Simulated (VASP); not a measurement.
# N (P6_3/mmc) in VASP: single point with LDA

Aim: the single point of N with LDA.

Everything below comes from runs of VASP 6.6.1. Logs are shortened: lines on timing, memory, paths and dates and some standing lists are left out, and cuts for length are marked.

## Step 1: The cell of the first run

Symmetry: P6_3/mmc, No. 194, hexagonal system. Conventional cell: a = 4.167 Å, b = 4.167 Å, c = 7.006 Å, α = 90.00°, β = 90.00°, γ = 120.00°. Within 1.5 Å of N (site symmetry 3m) lie 1 N at 1.11 Å.

## Step 2: Single point, LDA

The input, INCAR:

```
  PREC = Accurate
  ENCUT = 600
  EDIFF = 1E-6
  ISMEAR = -1
  SIGMA = 0.02
  LREAL = False
  LASPH = True
  NELM = 120
  ALGO = Normal
  ISIF = 2
  LWAVE = False
  LCHARG = True
  GGA = CA
  LELF = True
  LVHAR = True
  NBANDS = 18
  GGA_COMPAT = False
```

The input, KPOINTS:

```
Automatic mesh
0
Gamma
  5 5 3
```

The input, POSCAR:

```
N
1.0
    4.1672330000      0.0000000000      0.0000000000
   -2.0836160000      3.6089290000      0.0000000000
    0.0000000000      0.0000000000      7.0060040000
N
4
Direct
    0.3333333333      0.6666666667      0.3289300000
    0.3333333333      0.6666666667      0.1710700000
    0.6666666667      0.3333333333      0.8289300000
    0.6666666667      0.3333333333      0.6710700000
```

Potentials or basis: VASP PAW LDA potentials, release 64 (N).

The run is started by

```bash
cat potpaw_LDA.64/N/POTCAR > POTCAR
mpirun -np 1 vasp_std > vasp.out
```

OUTCAR:

```text
PREC = Accurate
   ENCUT = 600
   EDIFF = 1E-6
   ISMEAR = -1
   LREAL = False
   LASPH = True
   NELM = 120
   ISIF = 2
   GGA = CA

 ion  position               nearest neighbor table
   1  0.333  0.667  0.329-   2 1.11
   2  0.333  0.667  0.171-   1 1.11
   3  0.667  0.333  0.829-   4 1.11
   4  0.667  0.333  0.671-   3 1.11

  LATTYP: Found a hexagonal cell.
 ALAT       =     4.1672330000
 C/A-ratio  =     1.6812124496

  Lattice vectors:

 A1 = (   4.1672330000,   0.0000000000,   0.0000000000)
 A2 = (  -2.0836160000,   3.6089290000,   0.0000000000)
 A3 = (   0.0000000000,   0.0000000000,   7.0060040000)

Analysis of symmetry for initial positions (statically):
=====================================================================
 Subroutine PRICEL returns:
 Original cell was already a primitive cell.

 Routine SETGRP: Setting up the symmetry group for a
 hexagonal supercell.

 Subroutine GETGRP returns: Found 24 space group operations
 (whereof 12 operations were pure point group operations)
 out of a pool of 24 trial point group operations.

The static configuration has the point symmetry D_3d.
 The point group associated with its full space group is D_6h.

Analysis of symmetry for dynamics (positions and initial velocities):
=====================================================================
 Subroutine PRICEL returns:
 Original cell was already a primitive cell.

 Routine SETGRP: Setting up the symmetry group for a
 hexagonal supercell.

 Subroutine GETGRP returns: Found 24 space group operations
 (whereof 12 operations were pure point group operations)
 out of a pool of 24 trial point group operations.

The dynamic configuration has the point symmetry D_3d.
 The point group associated with its full space group is D_6h.

 Subroutine INISYM returns: Found 24 space group operations
 (whereof 12 operations are pure point group operations),
 and found     1 'primitive' translations

----------------------------------------------------------------------------------------

                                     Primitive cell

  volume of cell :     105.3650

  direct lattice vectors                    reciprocal lattice vectors
     4.167233000  0.000000000  0.000000000     0.239967384  0.138545225  0.000000000
    -2.083616000  3.608929000  0.000000000     0.000000000  0.277090516  0.000000000
     0.000000000  0.000000000  7.006004000     0.000000000  0.000000000  0.142734717

  length of vectors
     4.167233000  4.167232194  7.006004000     0.277090463  0.277090516  0.142734717

  position of ions in fractional coordinates (direct lattice)
     0.333333333  0.666666667  0.328930000
     0.333333333  0.666666667  0.171070000
     0.666666667  0.333333333  0.828930000
     0.666666667  0.333333333  0.671070000

  ion indices of the primitive-cell ions
   primitive index   ion index
                 1           1
                 2           2
                 3           3
                 4           4

----------------------------------------------------------------------------------------

 KPOINTS: Automatic mesh

Automatic generation of k-mesh.
 Grid dimensions read from file:
 generate k-points for:    5    5    3

 Generating k-lattice:

  Cartesian coordinates                     Fractional coordinates (reciprocal lattice)
     0.047993477  0.027709045  0.000000000     0.200000000  0.000000000  0.000000000
     0.000000000  0.055418103  0.000000000     0.000000000  0.200000000  0.000000000
     0.000000000  0.000000000  0.047578239     0.000000000  0.000000000  0.333333333

  Length of vectors
     0.055418093  0.055418103  0.047578239

  Shift w.r.t. Gamma in fractional coordinates (k-lattice)
     0.000000000  0.000000000  0.000000000

 Subroutine IBZKPT returns following result:
 ===========================================

 Found     10 irreducible k-points:

 Following reciprocal coordinates:
            Coordinates               Weight
  0.000000  0.000000  0.000000      1.000000
  0.200000 -0.000000  0.000000      6.000000
  0.400000  0.000000  0.000000      6.000000
  0.200000  0.200000  0.000000      6.000000
  0.400000  0.200000  0.000000      6.000000
  0.000000  0.000000  0.333333      2.000000
  0.200000 -0.000000  0.333333     12.000000
  0.400000  0.000000  0.333333     12.000000
  0.200000  0.200000  0.333333     12.000000
  0.400000  0.200000  0.333333     12.000000
   k-points           NKPTS =     10   k-points in BZ     NKDIM =     10   number of bands    NBANDS=     18
   number of dos      NEDOS =    301   number of ions     NIONS =      4
   total plane-waves  NPLWV =  72576
   dimension x,y,z NGX =    36 NGY =   36 NGZ =   56
   dimension x,y,z NGXF=    72 NGYF=   72 NGZF=  112
   ions per type =               4
   NGX,Y,Z   is equivalent  to a cutoff of  14.36, 14.36, 13.29 a.u.
   NGXF,Y,Z  is equivalent  to a cutoff of  28.72, 28.72, 26.58 a.u.
 SYSTEM =  unknown system
   PREC   = accura    normal or accurate (medium, high low for compatibility)
   ISTART =      0    job   : 0-new  1-cont  2-samecut
   ICHARG =      2    charge: 1-file 2-atom 10-const
   ISPIN  =      1    spin polarized calculation?
   LNONCOLLINEAR =      F non collinear calculations
   LSORBIT =      F    spin-orbit coupling
   LASPH  =      T    aspherical Exc in radial PAW
   ENCUT  =  600.0 eV  44.10 Ry    6.64 a.u.   8.32  8.32 13.99*2*pi/ulx,y,z
   NELM   =    120;   NELMIN=  2; NELMDL= -5     # of ELM steps
   EDIFF  = 0.1E-05   stopping-criterion for ELM
   LREAL  =      F    real-space projection
   EDIFFG = 0.1E-04   stopping-criterion for IOM
   NSW    =      0    number of steps for IOM
   IBRION =     -1    ionic relax: 0-MD 1-quasi-New 2-CG
   NFREE  =      0    steps in history (QN), initial steepest desc. (CG)
   ISIF   =      2    stress and relaxation
   ISYM   =      2    0-nonsym 1-usesym 2-fastsym
   POTIM  = 0.5000    time-step for ionic-motion
   TEBEG  =    0.0;   TEEND  =   0.0 temperature during run
   PSTRESS=    0.0 pullay stress
   NELECT =      20.0000    total number of electrons
   NUPDOWN=      -1.0000    fix difference up-down
   EMIN   =  10.00;   EMAX   =-10.00  energy-range for DOS
   EFERMI =   0.00;   METHOD = LEGACY
   ISMEAR =    -1;   SIGMA  =   0.02  broadening in eV -4-tet -1-fermi 0-gaus
   EFERMI_NEDOS =   21; number of points for ismear=-14 and -15
   IALGO  =     38    algorithm
   IMIX   =      4    mixing-type and parameters
     AMIX     =   0.40;   BMIX     =  1.00
     AMIX_MAG =   1.60;   BMIX_MAG =  1.00
  volume/ion in A,a.u.               =      26.34       177.76
  Fermi-wavevector in a.u.,A,eV,Ry     =   0.940848  1.777944 12.043801  0.885194
  Thomas-Fermi vector in A             =   2.068300
   LORBIT       =      0    0 simple, 1 ext, 2 COOP (PROOUT), +10 PAW based schemes
   GGA     = CA    functional components
   LHFCALC =     F    Hartree Fock is set to
   AEXX    =    0.0000 exact exchange contribution
   IVDW    =     0    specifies the selected vdW correction
   LEPSILON=     F    determine dielectric tensor
   LRPA    =     F    only Hartree local field effects (RPA)
 non-spin polarized calculation
  energy-cutoff  :      600.00
  volume of cell :      105.37
 maximum number of plane-waves:      3532
 NGX is ok and might be reduce to    36

 number of electron      20.0000002 magnetization

 Free energy of the ion-electron system (eV)
  ---------------------------------------------------
  ext. energy  EPLUGINS =         0.00000000
  ---------------------------------------------------
  free energy    TOTEN  =       -35.12593991 eV

  energy without entropy =      -35.12593991  energy(sigma->0) =      -35.12593991

 E-fermi :  -6.3898     XC(G=0):  -6.3324

 val. band max:       -6.9072775290   @ k =   0.0000   0.0000   0.0000
 cond. band min:      -0.0233451917   @ k =   0.4000   0.2000   0.0000
 fundamental gap:      6.8839323373
 Fermi energy:        -6.3897682370

 k-point     1 :       0.0000    0.0000    0.0000
  band No.  band energies     occupation
      1     -25.3514      2.00000
      2     -25.3261      2.00000
      3     -10.8929      2.00000
      4     -10.1072      2.00000
      5      -8.7856      2.00000
      6      -8.7856      2.00000
[... 10 lines left out ...]
     17       5.3648      0.00000
     18       9.2639      0.00000

 k-point     2 :       0.2000   -0.0000    0.0000
  band No.  band energies     occupation
      1     -25.3442      2.00000
      2     -25.3233      2.00000
      3     -10.8074      2.00000
      4     -10.1529      2.00000
      5      -8.8978      2.00000
      6      -8.8329      2.00000
[... 10 lines left out ...]
     17       6.0049      0.00000
     18       7.4305      0.00000

 k-point     3 :       0.4000    0.0000    0.0000
  band No.  band energies     occupation
      1     -25.3312      2.00000
      2     -25.3202      2.00000
      3     -10.6188      2.00000
      4     -10.2762      2.00000
      5      -9.0798      2.00000
      6      -8.9729      2.00000
[... 10 lines left out ...]
     17       5.7889      0.00000
     18       7.1523      0.00000

 k-point     4 :       0.2000    0.2000    0.0000
  band No.  band energies     occupation
      1     -25.3340      2.00000
      2     -25.3205      2.00000
      3     -10.6653      2.00000
      4     -10.2421      2.00000
      5      -9.0114      2.00000
      6      -8.9602      2.00000
[... 81 lines left out ...]
      4     -10.3898      2.00000
      5      -9.0120      2.00000
      6      -8.9498      2.00000
[... 10 lines left out ...]
     17       5.8576      0.00000
     18       6.3832      0.00000

 k-point     9 :       0.2000    0.2000    0.3333
  band No.  band energies     occupation
      1     -25.3306      2.00000
      2     -25.3239      2.00000
      3     -10.5844      2.00000
      4     -10.3799      2.00000
      5      -8.9498      2.00000
      6      -8.9262      2.00000
[... 10 lines left out ...]
     17       6.3802      0.00000
     18       6.8775      0.00000

 k-point    10 :       0.4000    0.2000    0.3333
  band No.  band energies     occupation
      1     -25.3244      2.00000
      2     -25.3219      2.00000
      3     -10.4946      2.00000
      4     -10.4182      2.00000
      5      -9.0103      2.00000
      6      -8.9433      2.00000
[... 10 lines left out ...]
     17       5.5533      0.00000
     18       5.9862      0.00000

------------------------ aborting loop because EDIFF is reached ----------------------------------------

  FORCE on cell =-STRESS in cart. coord.  units (eV):
  Direction    XX          YY          ZZ          XY          YZ          ZX
  --------------------------------------------------------------------------------------
  -------------------------------------------------------------------------------------
  Total       -0.2933252     -0.2933251     -1.3104152     -0.0000000      0.0000000      0.0000000
  in kB       -4.4602931     -4.4602915    -19.9261316     -0.0000006      0.0000000      0.0000000
  external PRESSURE =      -9.6155721 kB  Pullay stress =       0.0000000 kB

 VOLUME and BASIS-vectors are now :
 -----------------------------------------------------------------------------
  energy-cutoff  :      600.00
  volume of cell :      105.37
      direct lattice vectors                 reciprocal lattice vectors
     4.167233000  0.000000000  0.000000000     0.239967384  0.138545225  0.000000000
    -2.083616000  3.608929000  0.000000000     0.000000000  0.277090516  0.000000000
     0.000000000  0.000000000  7.006004000     0.000000000  0.000000000  0.142734717

 POSITION                                       TOTAL-FORCE (eV/Angst)
 -----------------------------------------------------------------------------------
      0.00000      2.40595      2.30448        -0.000000     -0.000000     -0.374150
      0.00000      2.40595      1.19852        -0.000000     -0.000000      0.374150
      2.08362      1.20298      5.80749         0.000000      0.000000     -0.374150
      2.08362      1.20298      4.70152         0.000000      0.000000      0.374150
 -----------------------------------------------------------------------------------
    total drift:                               -0.000000      0.000000     -0.000000

  FREE ENERGIE OF THE ION-ELECTRON SYSTEM (eV)
  ---------------------------------------------------
  free  energy   TOTEN  =       -35.1259399065 eV

  energy  without entropy=      -35.1259399065  energy(sigma->0) =      -35.12593991
```

Wall time 26 s (1 thread of Intel Xeon (Emerald Rapids), shared host); peak memory 0.19 GiB.

Results:

* Free energy: -35.1259 eV
* Pressure: -1.0 GPa
* Largest force: 0.374 eV/Å
* Band gap on the k mesh: 6.88 eV (least direct gap 7.16 eV)

Forces on the atoms (eV/Å):
```
N    0.000  0.000 -0.374
N    0.000  0.000  0.374
N    0.000  0.000 -0.374
N    0.000  0.000  0.374
```

Stress tensor (GPa, compression positive):
```
-0.45  0.00  0.00
 0.00 -0.45  0.00
 0.00  0.00 -1.99
```

Levels at points of the mesh, in eV from the valence-band top:
```csv
k point,band 6,band 7,band 8,band 9,band 10,band 11,band 12,band 13,band 14,band 15
"(0.00, 0.00, 0.00)",-1.88,-1.78,-1.78,-1.16,0.00,7.60,7.60,8.08,8.08,9.72
```

Caveat: the standard files for N, O and F lose accuracy on very short bonds.
